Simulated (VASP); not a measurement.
# NdZrS2 (Pmmm) in VASP: relaxation of cell and atoms with PBE

Aim: the relaxation of cell and atoms of NdZrS2 with PBE.

All numbers are computed with VASP 6.6.1; they aren't measurements. Logs are shortened: lines on timing, memory, paths and dates and some standing lists are left out, and cuts for length are marked.

### 1 The cell of the first run

The structure is orthorhombic, space group Pmmm (No. 47). Conventional cell: a = 3.665 Å, b = 4.122 Å, c = 7.475 Å, α = 90.00°, β = 90.00°, γ = 90.00°. Within 4.2 Å of Nd (site symmetry mmm) lie 8 S at 3.16 Å and 4 Nd at 3.66 to 4.12 Å. Within 2.9 Å of Zr (site symmetry mmm) lie 2 S at 2.19 Å. Within 2.9 Å of S (site symmetry mm2) lie 1 Zr at 2.19 Å.

The cell was generated, and may not be a known phase.

### 2 Relaxation of cell and atoms, PBE

Input file INCAR:

```
ALGO = Normal
EDIFF = 1E-7
EDIFFG = -0.08
ENCUT = 500
GGA = PE
GGA_COMPAT = F
IBRION = 2
ISIF = 3
ISMEAR = 0
LASPH = T
LCHARG = F
LMAXMIX = 6
LREAL = F
LWAVE = F
NELM = 200
NELMIN = 4
NSW = 36
PREC = Accurate
SIGMA = 0.2
```

Input file KPOINTS:

```
k-points
0
Gamma
  5 5 3
```

Input file POSCAR:

```
NdZrS2
1.0
    3.6648722300      0.0000000000      0.0000000000
    0.0000000000      4.1220853700      0.0000000000
    0.0000000000      0.0000000000      7.4750342100
Nd Zr S
1 1 2
Direct
    0.5000000000      0.0000000000      0.5000000000
    0.0000000000      0.5000000000      0.0000000000
    0.0000000000      0.5000000000      0.7068705200
    0.0000000000      0.5000000000      0.2931294800
```

Potentials or basis: VASP PAW PBE potentials, release 64 (Nd_3, Zr_sv, S), 4f in core.

Run with:

```bash
cat potpaw_PBE.64/Nd_3/POTCAR potpaw_PBE.64/Zr_sv/POTCAR potpaw_PBE.64/S/POTCAR > POTCAR
mpirun -np 1 vasp_std > vasp.out
```

OUTCAR:

```text
EDIFF = 1E-7
   EDIFFG = -0.08
   ENCUT = 500
   GGA = PE
   IBRION = 2
   ISIF = 3
   ISMEAR = 0
   LASPH = T
   LREAL = F
   NELM = 200
   NELMIN = 4
   NSW = 36
   PREC = Accurate

 ion  position               nearest neighbor table
   1  0.500  0.000  0.500-   3 3.16   4 3.16   3 3.16   4 3.16   3 3.16   4 3.16   3 3.16   4 3.16

   2  0.000  0.500  0.000-   3 2.19   4 2.19
   3  0.000  0.500  0.707-   2 2.19   1 3.16   1 3.16   1 3.16   1 3.16
   4  0.000  0.500  0.293-   2 2.19   1 3.16   1 3.16   1 3.16   1 3.16

  LATTYP: Found a simple orthorhombic cell.
 ALAT       =     3.6648722300
 B/A-ratio  =     1.1247555471
 C/A-ratio  =     2.0396438787

  Lattice vectors:

 A1 = (   3.6648722300,   0.0000000000,   0.0000000000)
 A2 = (   0.0000000000,   4.1220853700,   0.0000000000)
 A3 = (   0.0000000000,   0.0000000000,   7.4750342100)

Analysis of symmetry for initial positions (statically):
=====================================================================
 Subroutine PRICEL returns:
 Original cell was already a primitive cell.

 Routine SETGRP: Setting up the symmetry group for a
 simple orthorhombic supercell.

 Subroutine GETGRP returns: Found  8 space group operations
 (whereof  8 operations were pure point group operations)
 out of a pool of  8 trial point group operations.

The static configuration has the point symmetry D_2h.

Analysis of symmetry for dynamics (positions and initial velocities):
=====================================================================
 Subroutine PRICEL returns:
 Original cell was already a primitive cell.

 Routine SETGRP: Setting up the symmetry group for a
 simple orthorhombic supercell.

 Subroutine GETGRP returns: Found  8 space group operations
 (whereof  8 operations were pure point group operations)
 out of a pool of  8 trial point group operations.

The dynamic configuration has the point symmetry D_2h.

 Subroutine INISYM returns: Found  8 space group operations
 (whereof  8 operations are pure point group operations),
 and found     1 'primitive' translations

----------------------------------------------------------------------------------------

                                     Primitive cell

  volume of cell :     112.9247

  direct lattice vectors                    reciprocal lattice vectors
     3.664872230  0.000000000  0.000000000     0.272860809  0.000000000  0.000000000
     0.000000000  4.122085370  0.000000000     0.000000000  0.242595655  0.000000000
     0.000000000  0.000000000  7.475034210     0.000000000  0.000000000  0.133778652

  length of vectors
     3.664872230  4.122085370  7.475034210     0.272860809  0.242595655  0.133778652

  position of ions in fractional coordinates (direct lattice)
     0.500000000  0.000000000  0.500000000
     0.000000000  0.500000000  0.000000000
     0.000000000  0.500000000  0.706870520
     0.000000000  0.500000000  0.293129480

  ion indices of the primitive-cell ions
   primitive index   ion index
                 1           1
                 2           2
                 3           3
                 4           4

----------------------------------------------------------------------------------------

 KPOINTS: k-points

Automatic generation of k-mesh.
 Grid dimensions read from file:
 generate k-points for:    5    5    3

 Generating k-lattice:

  Cartesian coordinates                     Fractional coordinates (reciprocal lattice)
     0.054572162  0.000000000  0.000000000     0.200000000  0.000000000  0.000000000
     0.000000000  0.048519131  0.000000000     0.000000000  0.200000000  0.000000000
     0.000000000  0.000000000  0.044592884     0.000000000  0.000000000  0.333333333

  Length of vectors
     0.054572162  0.048519131  0.044592884

  Shift w.r.t. Gamma in fractional coordinates (k-lattice)
     0.000000000  0.000000000  0.000000000

 Subroutine IBZKPT returns following result:
 ===========================================

 Found     18 irreducible k-points:

 Following reciprocal coordinates:
            Coordinates               Weight
  0.000000  0.000000  0.000000      1.000000
  0.200000  0.000000  0.000000      2.000000
  0.400000  0.000000  0.000000      2.000000
  0.000000  0.200000  0.000000      2.000000
  0.200000  0.200000  0.000000      4.000000
  0.400000  0.200000  0.000000      4.000000
[... 10 lines left out ...]
  0.200000  0.400000  0.333333      8.000000
  0.400000  0.400000  0.333333      8.000000
   k-points           NKPTS =     18   k-points in BZ     NKDIM =     18   number of bands    NBANDS=     21
   number of dos      NEDOS =    301   number of ions     NIONS =      4
   total plane-waves  NPLWV =  47040
   dimension x,y,z NGX =    28 NGY =   30 NGZ =   56
   dimension x,y,z NGXF=    56 NGYF=   60 NGZF=  112
   ions per type =               1   1   2
   NGX,Y,Z   is equivalent  to a cutoff of  12.70, 12.10, 12.45 a.u.
   NGXF,Y,Z  is equivalent  to a cutoff of  25.40, 24.20, 24.91 a.u.
 SYSTEM =  unknown system
   PREC   = accura    normal or accurate (medium, high low for compatibility)
   ISTART =      0    job   : 0-new  1-cont  2-samecut
   ICHARG =      2    charge: 1-file 2-atom 10-const
   ISPIN  =      1    spin polarized calculation?
   LNONCOLLINEAR =      F non collinear calculations
   LSORBIT =      F    spin-orbit coupling
   LASPH  =      T    aspherical Exc in radial PAW
   ENCUT  =  500.0 eV  36.75 Ry    6.06 a.u.   6.68  7.52 13.63*2*pi/ulx,y,z
   NELM   =    200;   NELMIN=  4; NELMDL= -5     # of ELM steps
   EDIFF  = 0.1E-06   stopping-criterion for ELM
   LREAL  =      F    real-space projection
   EDIFFG = -.8E-01   stopping-criterion for IOM
   NSW    =     36    number of steps for IOM
   IBRION =      2    ionic relax: 0-MD 1-quasi-New 2-CG
   NFREE  =      1    steps in history (QN), initial steepest desc. (CG)
   ISIF   =      3    stress and relaxation
   ISYM   =      2    0-nonsym 1-usesym 2-fastsym
   POTIM  = 0.5000    time-step for ionic-motion
   TEBEG  =    0.0;   TEEND  =   0.0 temperature during run
   PSTRESS=    0.0 pullay stress
   NELECT =      35.0000    total number of electrons
   NUPDOWN=      -1.0000    fix difference up-down
   EMIN   =  10.00;   EMAX   =-10.00  energy-range for DOS
   EFERMI =   0.00;   METHOD = LEGACY
   ISMEAR =     0;   SIGMA  =   0.20  broadening in eV -4-tet -1-fermi 0-gaus
   EFERMI_NEDOS =   21; number of points for ismear=-14 and -15
   IALGO  =     38    algorithm
   IMIX   =      4    mixing-type and parameters
     AMIX     =   0.40;   BMIX     =  1.00
     AMIX_MAG =   1.60;   BMIX_MAG =  1.00
  volume/ion in A,a.u.               =      28.23       190.51
  Fermi-wavevector in a.u.,A,eV,Ry     =   1.107902  2.093630 16.700415  1.227446
  Thomas-Fermi vector in A             =   2.244422
   LORBIT       =      0    0 simple, 1 ext, 2 COOP (PROOUT), +10 PAW based schemes
   GGA     = PE    functional components
   LHFCALC =     F    Hartree Fock is set to
   AEXX    =    0.0000 exact exchange contribution
   IVDW    =     0    specifies the selected vdW correction
   LEPSILON=     F    determine dielectric tensor
   LRPA    =     F    only Hartree local field effects (RPA)
 conjugate gradient relaxation of ions
 non-spin polarized calculation
 Gauss-broadening in eV      SIGMA  =   0.20
  energy-cutoff  :      500.00
  volume of cell :      112.92
 maximum number of plane-waves:      2896
 NGX is ok and might be reduce to    28

--------------------------------------- Ionic step        1  -------------------------------------------

 number of electron      35.0000000 magnetization

 Free energy of the ion-electron system (eV)
  ---------------------------------------------------
  ext. energy  EPLUGINS =         0.00000000
  ---------------------------------------------------
  free energy    TOTEN  =       -24.17194047 eV

  energy without entropy =      -24.11943243  energy(sigma->0) =      -24.14568645

------------------------ aborting loop because EDIFF is reached ----------------------------------------

  FORCE on cell =-STRESS in cart. coord.  units (eV):
  Direction    XX          YY          ZZ          XY          YZ          ZX
  --------------------------------------------------------------------------------------
  -------------------------------------------------------------------------------------
  Total       -4.0841867     -8.4304106     21.3324962     -0.0000000      0.0000000      0.0000000
  in kB      -57.9464939   -119.6107750    302.6657331     -0.0000000      0.0000000      0.0000000
  external PRESSURE =      41.7028214 kB  Pullay stress =       0.0000000 kB
[... 95 lines left out ...]
  FREE ENERGIE OF THE ION-ELECTRON SYSTEM (eV)
  ---------------------------------------------------
  free  energy   TOTEN  =       -25.6056578657 eV

  energy  without entropy=      -25.5474016636  energy(sigma->0) =      -25.57652976

 E-fermi :   4.2615     XC(G=0):  -9.1511

 val. band max:        4.1941622322   @ k =   0.0000   0.2000   0.0000
 cond. band min:       4.3574945371   @ k =   0.2000   0.4000   0.3333
 fundamental gap:      0.1633323049
 Fermi energy:         4.2614863950

 k-point     1 :       0.0000    0.0000    0.0000
  band No.  band energies     occupation
      1     -45.7149      2.00000
      2     -34.5317      2.00000
      3     -23.7306      2.00000
      4     -23.6966      2.00000
      5     -23.5479      2.00000
      6     -15.7117      2.00000
[... 406 lines left out ...]
      5     -23.6756      2.00000
      6     -15.8314      2.00000
[... 13 lines left out ...]
     20       6.0047      0.00000
     21       6.0844      0.00000

[... ionic steps 4 to 8 ...]

--------------------------------------- Ionic step        9  -------------------------------------------

 number of electron      34.9999996 magnetization

------------------------ aborting loop because EDIFF is reached ----------------------------------------

  FORCE on cell =-STRESS in cart. coord.  units (eV):
  Direction    XX          YY          ZZ          XY          YZ          ZX
  --------------------------------------------------------------------------------------
  -------------------------------------------------------------------------------------
  Total       -0.0017168     -0.0897875      0.6696507      0.0000000      0.0000000      0.0000000
  in kB       -0.0271026     -1.4174348     10.5714713      0.0000000      0.0000000      0.0000000
  external PRESSURE =       3.0423113 kB  Pullay stress =       0.0000000 kB
[... 61 lines left out ...]
  energy  without entropy=      -26.0681681335  energy(sigma->0) =      -26.09461468

--------------------------------------- Ionic step       11  -------------------------------------------

 number of electron      34.9999997 magnetization

 Free energy of the ion-electron system (eV)
  ---------------------------------------------------
  ext. energy  EPLUGINS =         0.00000000
  ---------------------------------------------------
  free energy    TOTEN  =       -26.12210867 eV

  energy without entropy =      -26.06952213  energy(sigma->0) =      -26.09581540

 E-fermi :   5.2105     XC(G=0):  -9.7405

 val. band max:        5.2010463684   @ k =   0.0000   0.2000   0.3333
 cond. band min:       5.3413098857   @ k =   0.2000   0.2000   0.3333
 fundamental gap:      0.1402635173
 Fermi energy:         5.2105437802

 k-point     1 :       0.0000    0.0000    0.0000
  band No.  band energies     occupation
      1     -44.5365      2.00000
      2     -32.9711      2.00000
      3     -22.6223      2.00000
      4     -22.4070      2.00000
      5     -22.4065      2.00000
      6     -14.3094      2.00000
[... 452 lines left out ...]
  FREE ENERGIE OF THE ION-ELECTRON SYSTEM (eV)
  ---------------------------------------------------
  free  energy   TOTEN  =       -26.1221086658 eV

  energy  without entropy=      -26.0695221284  energy(sigma->0) =      -26.09581540

 reached required accuracy - stopping structural energy minimisation
```

Wall time 4.7 min (1 thread of Intel Xeon 6975P-C (Granite Rapids), shared host); peak memory 0.23 GiB.

Results:

* Free energy: -26.1221 eV
* Relaxed volume: 25.47 Å³/atom
* Relaxed cell: a = 3.561 Å, b = 3.559 Å, c = 8.039 Å, α = 90.00°, β = 90.00°, γ = 90.00°
* Space group after relaxing (to 0.1 Å): P4/mmm (No. 123)
* Energy gained by relaxing: 487.5 meV/atom
* Ionic steps: 11
* Pressure after relaxing: -0.1 GPa
* Largest force after relaxing: 0.008 eV/Å
* Band gap on the k mesh: zero (an odd number of electrons rules out a gap without spin polarisation)

Forces on the atoms (eV/Å):
```
Nd   0.000  0.000  0.000
Zr   0.000  0.000  0.000
S    0.000  0.000  0.008
S    0.000  0.000 -0.008
```

Stress tensor (GPa, compression positive):
```
-0.17  0.00  0.00
 0.00 -0.12  0.00
 0.00  0.00  0.00
```

Step by step:
```csv
step,energy change (eV),largest force (eV/Å),pressure (GPa),volume (Å³)
1,0.0000,5.2024,4.17,112.92
2,-0.2698,0.6979,-7.85,121.26
3,-1.4337,0.3039,-7.42,117.34
4,-1.4532,0.1395,-7.02,117.00
5,-1.4575,0.0828,-6.49,116.61
6,-1.9091,0.4512,0.60,100.96
7,-1.9094,0.4310,0.35,101.33
8,-1.9433,0.1442,0.29,101.44
9,-1.9487,0.0333,0.30,101.49
10,-1.9491,0.0413,-0.43,102.19
11,-1.9502,0.0081,-0.10,101.87
```

Final structure:
```
Nd Zr S
1.0
     3.56058    0.00000    0.00000
     0.00000    3.55888    0.00000
     0.00000    0.00000    8.03890
Nd Zr S
1 1 2
Direct
  0.50000 0.00000 0.50000
  0.00000 0.50000 0.00000
  0.00000 0.50000 0.69154
  0.00000 0.50000 0.30846
```

Caveat: spin-orbit coupling is left out, which moves the levels of the heavy elements; the 4f electrons are frozen in the core, so they carry no moment and show no levels; an odd number of electrons without spin polarisation forces a metal; a magnetic or distorted state may lie lower; the run has no spin polarisation. Spin polarisation is off, so any magnetic state and its effect on volume and gap are missing.

The gap in the log of VASP goes by the Fermi energy; the results here count the filled bands.